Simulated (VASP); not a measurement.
A run of VASP 6.6.1 is set up as follows.

The input INCAR:

```
PREC = Accurate
ENCUT = 600
EDIFF = 1E-6
ISMEAR = -1
SIGMA = 0.05
LREAL = False
LASPH = True
NELM = 120
ALGO = Normal
ISIF = 2
LWAVE = False
LCHARG = False
GGA = PS
NBANDS = 14
GGA_COMPAT = False
```

KPOINTS

```
Automatic mesh
0
Gamma
  10 10 10
```

Contents of POSCAR:

```
TaC
1.0
    0.0000000000      2.2230000000      2.2230000000
    2.2230000000      0.0000000000      2.2230000000
    2.2230000000      2.2230000000      0.0000000000
Ta C
1 1
Direct
    0.0000000000      0.0000000000      0.0000000000
    0.5000000000      0.5000000000      0.5000000000
```

Potentials or basis: VASP PAW PBE potentials, release 64 (Ta_pv, C).

Launch:

```console
$ cat potpaw_PBE.64/Ta_pv/POTCAR potpaw_PBE.64/C/POTCAR > POTCAR
$ mpirun -np 1 vasp_std > vasp.out
```

Q: Predict the band gap on the k mesh.

A: Zero (an odd number of electrons rules out a gap without spin polarisation).

Q: What does it give for the pressure?

A: -0.8 GPa.

Caveat: the PAW data sets were made with another functional, which shifts forces and pressure a little; spin-orbit coupling is left out, which moves the levels of the heavy elements; an odd number of electrons without spin polarisation forces a metal; a magnetic or distorted state may lie lower.

Cost: the PBEsol single point behind this (2 atoms in its input) took 36 s on one MPI rank of AMD EPYC 7R13 (Zen 3). The host was shared with other jobs.
